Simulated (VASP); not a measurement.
# ZrH2 (Fm-3m) in VASP: further runs

ZrH2 is run at these levels: LDA; tasks: single point.

All numbers are computed with VASP 6.6.1; they aren't measurements. Logs are shortened: lines on timing, memory, paths and dates and some standing lists are left out, and cuts for length are marked.

## (1) The cell of the first run

Symmetry: Fm-3m, No. 225, cubic system. The conventional cell has a = 4.451 Å, b = 4.451 Å, c = 4.451 Å, α = 90.00°, β = 90.00°, γ = 90.00°. Zr (site symmetry m-3m) has 8 H at 1.93 Å within 2.6 Å. Within 2.6 Å of H (site symmetry -43m) lie 4 Zr at 1.93 Å and 6 H at 2.23 Å.

## (2) Single point, LDA

The input, INCAR:

```
  PREC = Accurate
  ENCUT = 500
  EDIFF = 1E-6
  ISMEAR = -1
  SIGMA = 0.1
  LREAL = False
  LASPH = True
  NELM = 120
  ALGO = Normal
  ISIF = 2
  LWAVE = False
  LCHARG = False
  NBANDS = 14
  GGA_COMPAT = False
```

The input, KPOINTS:

```
regular mesh
0
Gamma
  9 9 9
```

The input, POSCAR:

```
ZrH2
1.0
    0.0000000000      2.2256412408      2.2256412408
    2.2256412408      0.0000000000      2.2256412408
    2.2256412408      2.2256412408      0.0000000000
Zr H
1 2
Direct
    0.0000000000      0.0000000000      0.0000000000
    0.7500000000      0.7500000000      0.7500000000
    0.2500000000      0.2500000000      0.2500000000
```

Potentials or basis: VASP PAW LDA potentials, release 64 (Zr_sv, H).

Run with:

```console
> cat potpaw_LDA.64/Zr_sv/POTCAR potpaw_LDA.64/H/POTCAR > POTCAR
> mpirun -np 1 vasp_std > vasp.out
```

OUTCAR:

```text
PREC = Accurate
   ENCUT = 500
   EDIFF = 1E-6
   ISMEAR = -1
   LREAL = False
   LASPH = True
   NELM = 120
   ISIF = 2

 ion  position               nearest neighbor table
   1  0.000  0.000  0.000-   2 1.93   2 1.93   2 1.93   2 1.93   3 1.93   3 1.93   3 1.93   3 1.93

   2  0.750  0.750  0.750-   1 1.93   1 1.93   1 1.93   1 1.93
   3  0.250  0.250  0.250-   1 1.93   1 1.93   1 1.93   1 1.93

  LATTYP: Found a face centered cubic cell.
 ALAT       =     4.4512824816

  Lattice vectors:

 A1 = (   0.0000000000,   2.2256412408,   2.2256412408)
 A2 = (   2.2256412408,   0.0000000000,   2.2256412408)
 A3 = (   2.2256412408,   2.2256412408,   0.0000000000)

Analysis of symmetry for initial positions (statically):
=====================================================================
 Subroutine PRICEL returns:
 Original cell was already a primitive cell.

 Routine SETGRP: Setting up the symmetry group for a
 face centered cubic supercell.

 Subroutine GETGRP returns: Found 48 space group operations
 (whereof 48 operations were pure point group operations)
 out of a pool of 48 trial point group operations.

The static configuration has the point symmetry O_h .

Analysis of symmetry for dynamics (positions and initial velocities):
=====================================================================
 Subroutine PRICEL returns:
 Original cell was already a primitive cell.

 Routine SETGRP: Setting up the symmetry group for a
 face centered cubic supercell.

 Subroutine GETGRP returns: Found 48 space group operations
 (whereof 48 operations were pure point group operations)
 out of a pool of 48 trial point group operations.

The dynamic configuration has the point symmetry O_h .

 Subroutine INISYM returns: Found 48 space group operations
 (whereof 48 operations are pure point group operations),
 and found     1 'primitive' translations

----------------------------------------------------------------------------------------

                                     Primitive cell

  volume of cell :      22.0493

  direct lattice vectors                    reciprocal lattice vectors
     0.000000000  2.225641241  2.225641241    -0.224654356  0.224654356  0.224654356
     2.225641241  0.000000000  2.225641241     0.224654356 -0.224654356  0.224654356
     2.225641241  2.225641241  0.000000000     0.224654356  0.224654356 -0.224654356

  length of vectors
     3.147532028  3.147532028  3.147532028     0.389112759  0.389112759  0.389112759

  position of ions in fractional coordinates (direct lattice)
     0.000000000  0.000000000  0.000000000
     0.750000000  0.750000000  0.750000000
     0.250000000  0.250000000  0.250000000

  ion indices of the primitive-cell ions
   primitive index   ion index
                 1           1
                 2           2
                 3           3

----------------------------------------------------------------------------------------

 KPOINTS: regular mesh

Automatic generation of k-mesh.
 Grid dimensions read from file:
 generate k-points for:    9    9    9

 Generating k-lattice:

  Cartesian coordinates                     Fractional coordinates (reciprocal lattice)
    -0.024961595  0.024961595  0.024961595     0.111111111  0.000000000  0.000000000
     0.024961595 -0.024961595  0.024961595     0.000000000  0.111111111  0.000000000
     0.024961595  0.024961595 -0.024961595     0.000000000  0.000000000  0.111111111

  Length of vectors
     0.043234751  0.043234751  0.043234751

  Shift w.r.t. Gamma in fractional coordinates (k-lattice)
     0.000000000  0.000000000  0.000000000

 Subroutine IBZKPT returns following result:
 ===========================================

 Found     35 irreducible k-points:

 Following reciprocal coordinates:
            Coordinates               Weight
  0.000000  0.000000  0.000000      1.000000
  0.111111  0.000000  0.000000      8.000000
  0.222222  0.000000  0.000000      8.000000
  0.333333  0.000000  0.000000      8.000000
  0.444444  0.000000  0.000000      8.000000
  0.111111  0.111111  0.000000      6.000000
[... 16 lines left out ...]
 -0.333333  0.333333  0.000000     12.000000
  0.444444  0.444444  0.000000      6.000000
 [... further k-points ...]
   k-points           NKPTS =     35   k-points in BZ     NKDIM =     35   number of bands    NBANDS=     14
   number of dos      NEDOS =    301   number of ions     NIONS =      3
   total plane-waves  NPLWV =  13824
   dimension x,y,z NGX =    24 NGY =   24 NGZ =   24
   dimension x,y,z NGXF=    48 NGYF=   48 NGZF=   48
   ions per type =               1   2
   NGX,Y,Z   is equivalent  to a cutoff of  12.68, 12.68, 12.68 a.u.
   NGXF,Y,Z  is equivalent  to a cutoff of  25.35, 25.35, 25.35 a.u.
 SYSTEM =  unknown system
   PREC   = accura    normal or accurate (medium, high low for compatibility)
   ISTART =      0    job   : 0-new  1-cont  2-samecut
   ICHARG =      2    charge: 1-file 2-atom 10-const
   ISPIN  =      1    spin polarized calculation?
   LNONCOLLINEAR =      F non collinear calculations
   LSORBIT =      F    spin-orbit coupling
   LASPH  =      T    aspherical Exc in radial PAW
   ENCUT  =  500.0 eV  36.75 Ry    6.06 a.u.   5.74  5.74  5.74*2*pi/ulx,y,z
   NELM   =    120;   NELMIN=  2; NELMDL= -5     # of ELM steps
   EDIFF  = 0.1E-05   stopping-criterion for ELM
   LREAL  =      F    real-space projection
   EDIFFG = 0.1E-04   stopping-criterion for IOM
   NSW    =      0    number of steps for IOM
   IBRION =     -1    ionic relax: 0-MD 1-quasi-New 2-CG
   NFREE  =      0    steps in history (QN), initial steepest desc. (CG)
   ISIF   =      2    stress and relaxation
   ISYM   =      2    0-nonsym 1-usesym 2-fastsym
   POTIM  = 0.5000    time-step for ionic-motion
   TEBEG  =    0.0;   TEEND  =   0.0 temperature during run
   PSTRESS=    0.0 pullay stress
   NELECT =      14.0000    total number of electrons
   NUPDOWN=      -1.0000    fix difference up-down
   EMIN   =  10.00;   EMAX   =-10.00  energy-range for DOS
   EFERMI =   0.00;   METHOD = LEGACY
   ISMEAR =    -1;   SIGMA  =   0.10  broadening in eV -4-tet -1-fermi 0-gaus
   EFERMI_NEDOS =   21; number of points for ismear=-14 and -15
   IALGO  =     38    algorithm
   IMIX   =      4    mixing-type and parameters
     AMIX     =   0.40;   BMIX     =  1.00
     AMIX_MAG =   1.60;   BMIX_MAG =  1.00
  volume/ion in A,a.u.               =       7.35        49.60
  Fermi-wavevector in a.u.,A,eV,Ry     =   1.407081  2.658997 26.937851  1.979876
  Thomas-Fermi vector in A             =   2.529376
   LORBIT       =      0    0 simple, 1 ext, 2 COOP (PROOUT), +10 PAW based schemes
   GGA     = CA    functional components
   LHFCALC =     F    Hartree Fock is set to
   AEXX    =    0.0000 exact exchange contribution
   IVDW    =     0    specifies the selected vdW correction
   LEPSILON=     F    determine dielectric tensor
   LRPA    =     F    only Hartree local field effects (RPA)
 non-spin polarized calculation
  energy-cutoff  :      500.00
  volume of cell :       22.05
 maximum number of plane-waves:       571
   NGX = 11   NGY = 11   NGZ = 11

 number of electron      13.9999999 magnetization

 Free energy of the ion-electron system (eV)
  ---------------------------------------------------
  ext. energy  EPLUGINS =         0.00000000
  ---------------------------------------------------
  free energy    TOTEN  =       -17.80709699 eV

  energy without entropy =      -17.77247608  energy(sigma->0) =      -17.78978654

 E-fermi :  10.7789     XC(G=0): -12.4564

 val. band max:       10.7391419631   @ k =   0.3333   0.0000   0.0000
 cond. band min:      10.7926538434   @ k =  -0.1111   0.1111   0.0000
 fundamental gap:      0.0535118803
 Fermi energy:        10.7789380348

 k-point     1 :       0.0000    0.0000    0.0000
  band No.  band energies     occupation
      1     -37.6597      2.00000
      2     -15.2865      2.00000
      3     -15.2865      2.00000
      4     -15.2865      2.00000
      5       0.4287      2.00000
      6       9.4675      2.00000
      7      10.3599      1.97018
      8      10.3599      1.97018
      9      10.3599      1.97018
     10      13.8049      0.00000
     11      13.8049      0.00000
     12      23.3608      0.00000
     13      24.2567      0.00000
     14      24.2567      0.00000

 k-point     2 :       0.1111    0.0000    0.0000
  band No.  band energies     occupation
      1     -37.6346      2.00000
      2     -15.4766      2.00000
      3     -15.3070      2.00000
      4     -15.3070      2.00000
      5       0.8392      2.00000
      6       7.6020      2.00000
      7      10.5607      1.79738
      8      10.5607      1.79738
      9      12.7336      0.00000
     10      13.5886      0.00000
     11      13.5886      0.00000
     12      21.1575      0.00000
     13      25.1232      0.00000
     14      25.1232      0.00000

 k-point     3 :       0.2222    0.0000    0.0000
  band No.  band energies     occupation
      1     -37.5705      2.00000
      2     -15.9331      2.00000
      3     -15.3585      2.00000
      4     -15.3585      2.00000
      5       1.7918      2.00000
      6       6.1638      2.00000
      7      10.8633      0.60141
      8      10.8633      0.60141
      9      13.5029      0.00000
     10      13.5029      0.00000
     11      15.3836      0.00000
     12      19.7628      0.00000
     13      26.7721      0.00000
     14      27.3619      0.00000

 k-point     4 :       0.3333    0.0000    0.0000
  band No.  band energies     occupation
      1     -37.4963      2.00000
      2     -16.4163      2.00000
      3     -15.4161      2.00000
      4     -15.4161      2.00000
      5       2.4194      2.00000
      6       6.0282      2.00000
      7      10.7391      1.19640
      8      10.7391      1.19640
      9      14.3497      0.00000
     10      14.3497      0.00000
     11      16.1116      0.00000
     12      20.7467      0.00000
     13      23.8589      0.00000
     14      26.8554      0.00000

 k-point     5 :       0.4444    0.0000    0.0000
  band No.  band energies     occupation
      1     -37.4472      2.00000
      2     -16.7149      2.00000
      3     -15.4532      2.00000
      4     -15.4532      2.00000
      5       2.4053      2.00000
      6       6.7792      2.00000
      7      10.5068      1.87652
      8      10.5068      1.87652
      9      15.4932      0.00000
     10      15.4932      0.00000
     11      15.8378      0.00000
[... 276 lines left out ...]
 k-point    22 :      -0.4444    0.3333    0.0000
  band No.  band energies     occupation
      1     -37.3790      2.00000
      2     -16.5227      2.00000
      3     -16.0043      2.00000
      4     -15.6646      2.00000
      5       3.7005      2.00000
      6       5.8113      2.00000
      7       7.7070      2.00000
      8      13.4432      0.00000
      9      15.5187      0.00000
     10      16.4807      0.00000
     11      18.1301      0.00000
     12      22.2758      0.00000
     13      22.3393      0.00000
     14      22.8107      0.00000

 k-point    23 :      -0.3333    0.3333    0.0000
  band No.  band energies     occupation
      1     -37.3862      2.00000
      2     -16.2946      2.00000
      3     -16.2646      2.00000
      4     -15.5930      2.00000
      5       4.0495      2.00000
      6       5.3762      2.00000
      7       8.3543      2.00000
      8      12.8383      0.00000
      9      14.3103      0.00000
     10      16.4721      0.00000
     11      19.2355      0.00000
     12      20.8774      0.00000
     13      22.5075      0.00000
     14      24.6094      0.00000

 k-point    24 :       0.4444    0.4444    0.0000
  band No.  band energies     occupation
      1     -37.3776      2.00000
      2     -16.6835      2.00000
      3     -15.7400      2.00000
      4     -15.7400      2.00000
      5       3.1439      2.00000
      6       6.0448      2.00000
      7       7.3691      2.00000
      8      15.5079      0.00000
      9      15.5079      0.00000
     10      15.8673      0.00000
     11      19.7711      0.00000
     12      19.7711      0.00000
     13      22.4526      0.00000
     14      23.4114      0.00000

 [... further k-points ...]

------------------------ aborting loop because EDIFF is reached ----------------------------------------

  FORCE on cell =-STRESS in cart. coord.  units (eV):
  Direction    XX          YY          ZZ          XY          YZ          ZX
  --------------------------------------------------------------------------------------
  -------------------------------------------------------------------------------------
  Total        5.5458522      5.5458522      5.5458522      0.0000000      0.0000000      0.0000000
  in kB      402.9799109    402.9799109    402.9799109      0.0000000      0.0000000      0.0000000
  external PRESSURE =     402.9799109 kB  Pullay stress =       0.0000000 kB

 VOLUME and BASIS-vectors are now :
 -----------------------------------------------------------------------------
  energy-cutoff  :      500.00
  volume of cell :       22.05
      direct lattice vectors                 reciprocal lattice vectors
     0.000000000  2.225641241  2.225641241    -0.224654356  0.224654356  0.224654356
     2.225641241  0.000000000  2.225641241     0.224654356 -0.224654356  0.224654356
     2.225641241  2.225641241  0.000000000     0.224654356  0.224654356 -0.224654356

 POSITION                                       TOTAL-FORCE (eV/Angst)
 -----------------------------------------------------------------------------------
      0.00000      0.00000      0.00000        -0.000000     -0.000000     -0.000000
      3.33846      3.33846      3.33846        -0.000000     -0.000000     -0.000000
      1.11282      1.11282      1.11282         0.000000      0.000000      0.000000
 -----------------------------------------------------------------------------------
    total drift:                               -0.000000      0.000000      0.000000

  FREE ENERGIE OF THE ION-ELECTRON SYSTEM (eV)
  ---------------------------------------------------
  free  energy   TOTEN  =       -17.8070969940 eV

  energy  without entropy=      -17.7724760784  energy(sigma->0) =      -17.78978654
```

It took 5.3 s on 1 thread of Intel Xeon Platinum 8559C (Emerald Rapids), shared host; peak memory 0.12 GiB.

What came out:

```yaml
Free_energy: -17.8071 eV
Pressure: 40.3 GPa
Band_gap_on_the_k_mesh: zero (bands 7 and 8 overlap by 0.60 eV)
```

Caveat: the cell stands under pressure.

## (3) Single point, LDA

This run uses another cell than the first one, of 7.62 Å³/atom.

The input, INCAR:

```
SYSTEM = ZrH2
PREC = Accurate
ENCUT = 500
EDIFF = 1E-6
ISMEAR = -1
SIGMA = 0.1
LREAL = .False.
LASPH = .True.
NELM = 120
ALGO = Normal
ISIF = 2
LWAVE = .False.
LCHARG = .False.
NBANDS = 14
GGA_COMPAT = .False.
```

The input, KPOINTS:

```
regular mesh
0
Gamma
  9 9 9
  0 0 0
```

The input, POSCAR:

```
ZrH2
1.0
    0.0000000000      2.2529007936      2.2529007936
    2.2529007936      0.0000000000      2.2529007936
    2.2529007936      2.2529007936      0.0000000000
Zr H
1 2
Direct
    0.0000000000      0.0000000000      0.0000000000
    0.7500000000      0.7500000000      0.7500000000
    0.2500000000      0.2500000000      0.2500000000
```

Potentials or basis: VASP PAW LDA potentials, release 64 (Zr_sv, H).

Run with:

```console
> cat potpaw_LDA.64/Zr_sv/POTCAR potpaw_LDA.64/H/POTCAR > POTCAR
> mpirun -np 1 vasp_std > vasp.out
```

It took 4.7 s on 1 thread of Intel Xeon Platinum 8559C (Emerald Rapids), shared host; peak memory 0.13 GiB.

It converged, with:

```yaml
Free_energy: -17.9884 eV
Pressure: 30.2 GPa
Band_gap_on_the_k_mesh: zero (bands 7 and 8 overlap by 0.57 eV)
```

Levels at points of the mesh, in eV from the Fermi level:
```tsv
k point	band 5	band 6	band 7	band 8	band 9	band 10
(0.00, 0.00, 0.00)	-10.24	-1.29	-0.40	-0.40	-0.40	2.89
```

Caveat: the cell stands under pressure.

(Continued in part 2 of 2.)

The gap in the log of VASP goes by the Fermi energy; the results here count the filled bands.